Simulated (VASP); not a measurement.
# Ti3S2 (R32) in VASP: further runs

The runs below take Ti3S2 through relaxation of cell and atoms, single point, with PBEsol, HSE06.

Everything below comes from runs of VASP 6.6.1. Logs are shortened: lines on timing, memory, paths and dates and some standing lists are left out, and cuts for length are marked.

**1. The cell of the first run**

The structure is trigonal, space group R32 (No. 155). Conventional cell: a = 5.426 Å, b = 5.426 Å, c = 9.713 Å, α = 90.00°, β = 90.00°, γ = 120.00°. Ti (site symmetry 2) has 4 S at 2.42 to 2.44 Å and 8 Ti at 3.12 to 3.24 Å within 3.3 Å. Within 3.3 Å of S (site symmetry 3) lie 6 Ti at 2.42 to 2.44 Å and 4 S at 3.13 to 3.26 Å.

**2. Relaxation of cell and atoms, PBEsol, target pressure 10 GPa, at which the enthalpy is minimised**

INCAR reads:

```
ALGO = Normal ; EDIFF = 1E-7
EDIFFG = -0.01 ; ENCUT = 600
GGA = PS ; IBRION = 2
ISIF = 3 ; ISMEAR = -1
LASPH = T ; LCHARG = F
LREAL = F ; LWAVE = F
NELM = 80 ; NSW = 60
PREC = Accurate ; PSTRESS = 100.0
SIGMA = 0.05
```

KPOINTS reads:

```
k-points
0
Gamma
  6 6 6
```

POSCAR reads:

```
Ti3S2
1.0
    2.7131139241      1.5664170544      3.2376184047
   -2.7131139241      1.5664170544      3.2376184047
    0.0000000000     -3.1328341088      3.2376184047
Ti S
3 2
Direct
    0.0000000000      0.3356550000      0.6643450000
    0.6643450000      0.0000000000      0.3356550000
    0.3356550000      0.6643450000      0.0000000000
    0.1678390000      0.1678390000      0.1678390000
    0.8321610000      0.8321610000      0.8321610000
```

Potentials or basis: VASP PAW PBE potentials, release 64 (Ti_sv, S).

Run with:

```
$ cat potpaw_PBE.64/Ti_sv/POTCAR potpaw_PBE.64/S/POTCAR > POTCAR
$ mpirun -np 1 vasp_std > vasp.out
```

OUTCAR:

```text
EDIFF = 1E-7
   EDIFFG = -0.01
   ENCUT = 600
   GGA = PS
   IBRION = 2
   ISIF = 3
   ISMEAR = -1
   LASPH = T
   LREAL = F
   NELM = 80
   NSW = 60
   PREC = Accurate
   PSTRESS = 100.0

 ion  position               nearest neighbor table
   1  0.000  0.336  0.664-   4 2.42   5 2.42   4 2.44   5 2.44
   2  0.664  0.000  0.336-   5 2.42   4 2.42   5 2.44   4 2.44
   3  0.336  0.664  0.000-   4 2.42   5 2.42   4 2.44   5 2.44
   4  0.168  0.168  0.168-   3 2.42   1 2.42   2 2.42   1 2.44   2 2.44   3 2.44
   5  0.832  0.832  0.832-   3 2.42   2 2.42   1 2.42   2 2.44   1 2.44   3 2.44

  LATTYP: Found a trigonal (rhomboedric) cell.
 ALAT       =     4.5051994948
 COS(alpha) =     0.2746660548

  Lattice vectors:

 A1 = (   2.7131139241,   1.5664170544,   3.2376184047)
 A2 = (  -2.7131139241,   1.5664170544,   3.2376184047)
 A3 = (   0.0000000000,  -3.1328341088,   3.2376184047)

Analysis of symmetry for initial positions (statically):
=====================================================================
 Subroutine PRICEL returns:
 Original cell was already a primitive cell.

 Routine SETGRP: Setting up the symmetry group for a
 trigonal (rhombohedral) supercell.

 Subroutine GETGRP returns: Found  6 space group operations
 (whereof  6 operations were pure point group operations)
 out of a pool of 12 trial point group operations.

The static configuration has the point symmetry D_3 .

Analysis of symmetry for dynamics (positions and initial velocities):
=====================================================================
 Subroutine PRICEL returns:
 Original cell was already a primitive cell.

 Routine SETGRP: Setting up the symmetry group for a
 trigonal (rhombohedral) supercell.

 Subroutine GETGRP returns: Found  6 space group operations
 (whereof  6 operations were pure point group operations)
 out of a pool of 12 trial point group operations.

The dynamic configuration has the point symmetry D_3 .

 Subroutine INISYM returns: Found  6 space group operations
 (whereof  6 operations are pure point group operations),
 and found     1 'primitive' translations

----------------------------------------------------------------------------------------

                                     Primitive cell

  volume of cell :      82.5567

  direct lattice vectors                    reciprocal lattice vectors
     2.713113924  1.566417054  3.237618405     0.184290087  0.106399931  0.102956338
    -2.713113924  1.566417054  3.237618405    -0.184290087  0.106399931  0.102956338
     0.000000000 -3.132834109  3.237618405     0.000000000 -0.212799862  0.102956338

  length of vectors
     4.505199495  4.505199495  4.505199495     0.236397523  0.236397523  0.236397523

  position of ions in fractional coordinates (direct lattice)
     0.000000000  0.335655000  0.664345000
     0.664345000  0.000000000  0.335655000
     0.335655000  0.664345000  0.000000000
     0.167839000  0.167839000  0.167839000
     0.832161000  0.832161000  0.832161000

  ion indices of the primitive-cell ions
   primitive index   ion index
                 1           1
                 2           2
                 3           3
                 4           4
                 5           5

----------------------------------------------------------------------------------------

 KPOINTS: k-points

Automatic generation of k-mesh.
 Grid dimensions read from file:
 generate k-points for:    6    6    6

 Generating k-lattice:

  Cartesian coordinates                     Fractional coordinates (reciprocal lattice)
     0.030715014  0.017733322  0.017159390     0.166666667  0.000000000  0.000000000
    -0.030715014  0.017733322  0.017159390     0.000000000  0.166666667  0.000000000
     0.000000000 -0.035466644  0.017159390     0.000000000  0.000000000  0.166666667

  Length of vectors
     0.039399587  0.039399587  0.039399587

  Shift w.r.t. Gamma in fractional coordinates (k-lattice)
     0.000000000  0.000000000  0.000000000

 Subroutine IBZKPT returns following result:
 ===========================================

 Found     32 irreducible k-points:

 Following reciprocal coordinates:
            Coordinates               Weight
  0.000000  0.000000  0.000000      1.000000
  0.166667  0.000000  0.000000      6.000000
  0.333333 -0.000000  0.000000      6.000000
  0.500000  0.000000  0.000000      3.000000
  0.166667  0.166667  0.000000      6.000000
  0.333333  0.166667  0.000000     12.000000
[... 16 lines left out ...]
  0.500000  0.500000  0.166667      6.000000
 -0.333333  0.500000  0.166667     12.000000
 [... further k-points ...]
   k-points           NKPTS =     32   k-points in BZ     NKDIM =     32   number of bands    NBANDS=     28
   number of dos      NEDOS =    301   number of ions     NIONS =      5
   total plane-waves  NPLWV =  46656
   dimension x,y,z NGX =    36 NGY =   36 NGZ =   36
   dimension x,y,z NGXF=    72 NGYF=   72 NGZF=   72
   ions per type =               3   2
   NGX,Y,Z   is equivalent  to a cutoff of  13.28, 13.28, 13.28 a.u.
   NGXF,Y,Z  is equivalent  to a cutoff of  26.57, 26.57, 26.57 a.u.
 SYSTEM =  unknown system
   PREC   = accura    normal or accurate (medium, high low for compatibility)
   ISTART =      0    job   : 0-new  1-cont  2-samecut
   ICHARG =      2    charge: 1-file 2-atom 10-const
   ISPIN  =      1    spin polarized calculation?
   LNONCOLLINEAR =      F non collinear calculations
   LSORBIT =      F    spin-orbit coupling
   LASPH  =      T    aspherical Exc in radial PAW
   ENCUT  =  600.0 eV  44.10 Ry    6.64 a.u.   9.00  9.00  9.00*2*pi/ulx,y,z
   NELM   =     80;   NELMIN=  2; NELMDL= -5     # of ELM steps
   EDIFF  = 0.1E-06   stopping-criterion for ELM
   LREAL  =      F    real-space projection
   EDIFFG = -.1E-01   stopping-criterion for IOM
   NSW    =     60    number of steps for IOM
   IBRION =      2    ionic relax: 0-MD 1-quasi-New 2-CG
   NFREE  =      1    steps in history (QN), initial steepest desc. (CG)
   ISIF   =      3    stress and relaxation
   ISYM   =      2    0-nonsym 1-usesym 2-fastsym
   POTIM  = 0.5000    time-step for ionic-motion
   TEBEG  =    0.0;   TEEND  =   0.0 temperature during run
   PSTRESS=  100.0 pullay stress
   NELECT =      48.0000    total number of electrons
   NUPDOWN=      -1.0000    fix difference up-down
   EMIN   =  10.00;   EMAX   =-10.00  energy-range for DOS
   EFERMI =   0.00;   METHOD = LEGACY
   ISMEAR =    -1;   SIGMA  =   0.05  broadening in eV -4-tet -1-fermi 0-gaus
   EFERMI_NEDOS =   21; number of points for ismear=-14 and -15
   IALGO  =     38    algorithm
   IMIX   =      4    mixing-type and parameters
     AMIX     =   0.40;   BMIX     =  1.00
     AMIX_MAG =   1.60;   BMIX_MAG =  1.00
  volume/ion in A,a.u.               =      16.51       111.42
  Fermi-wavevector in a.u.,A,eV,Ry     =   1.366379  2.582082 25.401957  1.866991
  Thomas-Fermi vector in A             =   2.492525
   LORBIT       =      0    0 simple, 1 ext, 2 COOP (PROOUT), +10 PAW based schemes
   GGA     = PS    functional components
   LHFCALC =     F    Hartree Fock is set to
   AEXX    =    0.0000 exact exchange contribution
   IVDW    =     0    specifies the selected vdW correction
   LEPSILON=     F    determine dielectric tensor
   LRPA    =     F    only Hartree local field effects (RPA)
 conjugate gradient relaxation of ions
 non-spin polarized calculation
  energy-cutoff  :      600.00
  volume of cell :       82.56
 maximum number of plane-waves:      2775
   NGX = 17   NGY = 17   NGZ = 17

--------------------------------------- Ionic step        1  -------------------------------------------

 number of electron      47.9999995 magnetization

 Free energy of the ion-electron system (eV)
  ---------------------------------------------------
  ext. energy  EPLUGINS =         0.00000000
  ---------------------------------------------------
  free energy    TOTEN  =       -39.04806222 eV

  energy without entropy =      -39.02863406  energy(sigma->0) =      -39.03834814

------------------------ aborting loop because EDIFF is reached ----------------------------------------

  FORCE on cell =-STRESS in cart. coord.  units (eV):
  Direction    XX          YY          ZZ          XY          YZ          ZX
  --------------------------------------------------------------------------------------
  -------------------------------------------------------------------------------------
  Total       -2.1016329     -2.1016329     -2.4287901      0.0000000      0.0000000      0.0000000
  in kB      -40.7863733    -40.7863733    -47.1355119      0.0000000      0.0000000      0.0000000
  external PRESSURE =    -142.9027528 kB  Pullay stress =     100.0000000 kB
[... 26 lines left out ...]
  enthalpy is  TOTEN    =       -33.8952803117 eV   P V=        5.1527819081

--------------------------------------- Ionic step        2  -------------------------------------------

 number of electron      48.0000002 magnetization

 E-fermi :  11.0250     XC(G=0): -12.4600

 val. band max:       10.9692919176   @ k =   0.1667   0.0000   0.0000
 cond. band min:      11.0265777880   @ k =   0.0000   0.0000   0.0000
 fundamental gap:      0.0572858704
 Fermi energy:        11.0250156665

 k-point     1 :       0.0000    0.0000    0.0000
  band No.  band energies     occupation
      1     -45.2027      2.00000
      2     -45.0698      2.00000
      3     -45.0698      2.00000
      4     -21.7670      2.00000
      5     -21.7670      2.00000
      6     -21.7649      2.00000
[... 733 lines left out ...]
     27      12.4268      0.00000
     28      12.8603      0.00000

 [... further k-points ...]
[... 5 lines left out ...]
  --------------------------------------------------------------------------------------
  -------------------------------------------------------------------------------------
  Total       15.1331212     15.1331212     18.2533239      0.0000000      0.0000000      0.0000000
  in kB      366.3588538    366.3588538    441.8960727      0.0000000      0.0000000      0.0000000
  external PRESSURE =     291.5379268 kB  Pullay stress =     100.0000000 kB
[... 61 lines left out ...]
  FREE ENERGIE OF THE ION-ELECTRON SYSTEM (eV)
  ---------------------------------------------------
  free  energy   TOTEN  =       -38.9555128915 eV

  energy  without entropy=      -38.9383391275  energy(sigma->0) =      -38.94692601

  enthalpy is  TOTEN    =       -34.2572835657 eV   P V=        4.6982293259

[... ionic steps 4 to 11 ...]

--------------------------------------- Ionic step       12  -------------------------------------------

 number of electron      47.9999996 magnetization

------------------------ aborting loop because EDIFF is reached ----------------------------------------

  FORCE on cell =-STRESS in cart. coord.  units (eV):
  Direction    XX          YY          ZZ          XY          YZ          ZX
  --------------------------------------------------------------------------------------
  -------------------------------------------------------------------------------------
  Total        4.6977072      4.6977072      4.6527136      0.0000000     -0.0000000      0.0000000
  in kB      100.9003279    100.9003279     99.9339275      0.0000000     -0.0000000      0.0000000
  external PRESSURE =       0.5781944 kB  Pullay stress =     100.0000000 kB
[... 67 lines left out ...]
  enthalpy is  TOTEN    =       -34.2745991985 eV   P V=        4.6557638727

--------------------------------------- Ionic step       14  -------------------------------------------

 number of electron      47.9999996 magnetization

 Free energy of the ion-electron system (eV)
  ---------------------------------------------------
  ext. energy  EPLUGINS =         0.00000000
  ---------------------------------------------------
  free energy    TOTEN  =       -38.93036478 eV

  energy without entropy =      -38.91455735  energy(sigma->0) =      -38.92246107

 E-fermi :   9.5770     XC(G=0): -11.8739

 val. band max:        9.5760718804   @ k =   0.5000   0.3333   0.3333
 cond. band min:       9.5823416784   @ k =   0.3333  -0.0000   0.0000
 fundamental gap:      0.0062697980
 Fermi energy:         9.5770366700

 k-point     1 :       0.0000    0.0000    0.0000
  band No.  band energies     occupation
      1     -46.9529      2.00000
      2     -46.8710      2.00000
      3     -46.8710      2.00000
      4     -23.4419      2.00000
      5     -23.4419      2.00000
      6     -23.4241      2.00000
[... 733 lines left out ...]
     27      10.8298      0.00000
     28      11.2035      0.00000

 [... further k-points ...]
[... 5 lines left out ...]
  --------------------------------------------------------------------------------------
  -------------------------------------------------------------------------------------
  Total        4.6726193      4.6726193      4.6872534      0.0000000      0.0000000      0.0000000
  in kB      100.3620006    100.3620006    100.6763223      0.0000000      0.0000000      0.0000000
  external PRESSURE =       0.4667745 kB  Pullay stress =     100.0000000 kB
[... 20 lines left out ...]
  FREE ENERGIE OF THE ION-ELECTRON SYSTEM (eV)
  ---------------------------------------------------
  free  energy   TOTEN  =       -38.9303647833 eV

  energy  without entropy=      -38.9145573536  energy(sigma->0) =      -38.92246107

  enthalpy is  TOTEN    =       -34.2745993638 eV   P V=        4.6557654195

 reached required accuracy - stopping structural energy minimisation
```

Wall time 11 min (1 thread of Intel Xeon Platinum 8488C (Sapphire Rapids), shared host); peak memory 0.26 GiB.

What came out:

```
Free energy                                                : -38.9304 eV
Relaxed volume                                             : 14.92 Å³/atom
Relaxed cell                                               : a = 4.370 Å, b = 4.370 Å, c = 4.370 Å, α = 73.26°, β = 73.26°, γ = 73.26°
Space group after relaxing (to 0.1 Å)                      : R32 (No. 155)
Energy change on relaxing (the run minimises the enthalpy) : +23.5 meV/atom
Ionic steps                                                : 14
Pressure after relaxing                                    : 10.0 GPa
Largest force after relaxing                               : 0.010 eV/Å
Band gap on the k mesh                                     : zero (bands 24 and 25 overlap by 0.11 eV)
```

Forces on the atoms (eV/Å):
```
Ti   0.001 -0.002  0.000
Ti   0.001  0.002  0.000
Ti  -0.002  0.000  0.000
S    0.000  0.000 -0.010
S    0.000  0.000  0.010
```

Step by step:
```csv
step,energy change (eV),largest force (eV/Å),pressure (GPa),volume (Å³)
1,0.0000,0.0360,-4.29,82.56
2,1.3898,0.7489,39.15,66.18
3,0.0925,0.2201,9.42,75.27
4,0.1046,0.2288,9.91,75.07
5,0.1137,0.2352,10.26,74.93
6,0.1147,0.1532,10.28,74.78
7,0.1218,0.2620,10.34,74.62
8,0.1005,0.0640,9.42,74.89
9,0.1002,0.0600,9.40,74.89
10,0.1338,0.0682,10.64,74.35
11,0.1180,0.0427,10.08,74.59
12,0.1177,0.0130,10.06,74.59
13,0.1177,0.0100,10.05,74.59
14,0.1177,0.0098,10.05,74.59
```

Final structure:
```xyz
5
Lattice="2.6074 1.5054 3.1674 -2.6074 1.5054 3.1674 0.0000 -3.0107 3.1674" Properties=species:S:1:pos:R:3 pbc="T T T"
Ti   -0.8891   -1.4707    3.1674
Ti   -0.8891    1.4707    6.3348
Ti   -0.8291    1.5054    3.1674
S     0.0000    0.0000    1.5706
S     0.0000    0.0000    7.9316
```

Levels at points of the mesh, in eV from the Fermi level:
| k point | band 22 | band 23 | band 24 | band 25 | band 26 | band 27 |
| --- | --- | --- | --- | --- | --- | --- |
| (0.00, 0.00, 0.00) | -1.66 | -0.03 | -0.03 | 0.65 | 0.65 | 2.04 |
| (0.50, 0.00, 0.00) | -1.02 | -0.81 | -0.48 | -0.09 | 0.85 | 1.48 |
| (0.50, 0.50, 0.00) | -1.17 | -0.76 | -0.25 | 0.01 | 0.80 | 1.51 |
| (0.50, 0.50, 0.50) | -0.23 | -0.23 | -0.17 | 0.37 | 0.37 | 0.98 |

Caveat: the cell is relaxed towards a set pressure, so the run minimises the enthalpy, not the energy; the PAW data sets were made with another functional, which shifts forces and pressure a little.

**3. Relaxation of cell and atoms, PBEsol, target pressure 20 GPa, at which the enthalpy is minimised**

INCAR reads:

```
SYSTEM = Ti3S2
PREC     = Accurate       ! precision mode
ENCUT    = 600            ! plane-wave cutoff, eV
EDIFF    = 1E-7           ! SCF threshold, eV
ISMEAR   = -1             ! smearing method
SIGMA    = 0.05           ! smearing width, eV
LREAL    = .False.        ! projectors in reciprocal space
LASPH    = .True.         ! aspherical terms in the spheres
NELM     = 80             ! most SCF steps
ALGO     = Normal         ! electronic algorithm
ISIF     = 3              ! what is computed and relaxed
LWAVE    = .False.        ! write WAVECAR
LCHARG   = .False.        ! write CHGCAR
GGA      = PS             ! functional
IBRION   = 2              ! ionic algorithm
NSW      = 60             ! ionic steps
EDIFFG   = -0.01          ! ionic threshold
PSTRESS  = 200.0
```

KPOINTS reads:

```
regular mesh
0
Gamma
  6 6 6
  0 0 0
```

POSCAR is that of step 2.

Potentials or basis: VASP PAW PBE potentials, release 64 (Ti_sv, S).

Run with:

```
$ cat potpaw_PBE.64/Ti_sv/POTCAR potpaw_PBE.64/S/POTCAR > POTCAR
$ mpirun -np 1 vasp_std > vasp.out
```

Wall time 13 min (1 thread of Intel Xeon Platinum 8488C (Sapphire Rapids), shared host); peak memory 0.25 GiB.

The run converged. Its results:

```yaml
Free_energy: -38.5706 eV
Relaxed_volume: 14.14 Å³/atom
Relaxed_cell: a = 4.303 Å, b = 4.303 Å, c = 4.303 Å, α = 72.70°, β = 72.70°, γ = 72.70°
Space_group_after_relaxing_to_0.1_Å: R32 (No. 155)
Energy_change_on_relaxing_the_run_minimises_the_enthalpy: +95.5 meV/atom
Ionic_steps: 15
Pressure_after_relaxing: 20.0 GPa
Largest_force_after_relaxing: 0.007 eV/Å
Band_gap_on_the_k_mesh: zero (bands 24 and 25 overlap by 0.11 eV)
```

Forces on the atoms (eV/Å):
```
Ti  -0.001  0.002  0.000
Ti  -0.001 -0.002  0.000
Ti   0.003  0.000  0.000
S    0.000  0.000 -0.007
S    0.000  0.000  0.007
```

Step by step:
| step | energy change (eV) | largest force (eV/Å) | pressure (GPa) | volume (Å³) |
| --- | --- | --- | --- | --- |
| 1 | 0.0000 | 0.0360 | -4.29 | 82.56 |
| 2 | 5.6105 | 1.7856 | 102.49 | 56.11 |
| 3 | 0.3531 | 0.3648 | 17.63 | 72.15 |
| 4 | 0.4235 | 0.3971 | 19.46 | 71.54 |
| 5 | 0.4494 | 0.4085 | 20.10 | 71.33 |
| 6 | 0.4528 | 0.3085 | 20.09 | 71.09 |
| 7 | 0.4750 | 0.5049 | 20.20 | 70.85 |
| 8 | 0.4619 | 0.0749 | 19.55 | 70.84 |
| 9 | 0.4619 | 0.0758 | 19.55 | 70.84 |
| 10 | 0.5123 | 0.0617 | 20.87 | 70.43 |
| 11 | 0.4981 | 0.0515 | 20.50 | 70.54 |
| 12 | 0.4716 | 0.0144 | 19.88 | 70.75 |
| 13 | 0.4750 | 0.0189 | 19.96 | 70.72 |
| 14 | 0.4780 | 0.0104 | 20.02 | 70.70 |
| 15 | 0.4775 | 0.0072 | 20.02 | 70.70 |

Final structure:
```cif
data_structure
_symmetry_space_group_name_H-M 'P 1'
_symmetry_Int_Tables_number 1
_cell_length_a 4.3032
_cell_length_b 4.3032
_cell_length_c 4.3032
_cell_angle_alpha 72.697
_cell_angle_beta 72.697
_cell_angle_gamma 72.697
_cell_volume 70.70
loop_
_atom_site_label
_atom_site_type_symbol
_atom_site_fract_x
_atom_site_fract_y
_atom_site_fract_z
_atom_site_occupancy
Ti1 Ti 0.00000 0.34457 0.65543 1
Ti2 Ti 0.65543 0.00000 0.34457 1
Ti3 Ti 0.34457 0.65543 0.00000 1
S1 S 0.16345 0.16345 0.16345 1
S2 S 0.83655 0.83655 0.83655 1
```

Levels at points of the mesh, in eV from the Fermi level:
| k point | band 21 | band 22 | band 23 | band 24 | band 25 | band 26 | band 27 | band 28 |
| --- | --- | --- | --- | --- | --- | --- | --- | --- |
| (0.00, 0.00, 0.00) | -2.45 | -1.82 | -0.04 | -0.04 | 0.68 | 0.68 | 2.19 | 2.19 |
| (0.50, 0.00, 0.00) | -1.14 | -1.11 | -0.91 | -0.49 | -0.03 | 0.84 | 1.53 | 1.65 |
| (0.50, 0.50, 0.00) | -1.83 | -1.25 | -0.80 | -0.28 | -0.07 | 0.88 | 1.57 | 1.86 |
| (0.50, 0.50, 0.50) | -0.95 | -0.28 | -0.28 | -0.27 | 0.41 | 0.41 | 1.08 | 1.08 |

Caveat: the cell is relaxed towards a set pressure, so the run minimises the enthalpy, not the energy; the PAW data sets were made with another functional, which shifts forces and pressure a little.

[end of part 1 of 2]

The gap in the log of VASP goes by the Fermi energy; the results here count the filled bands.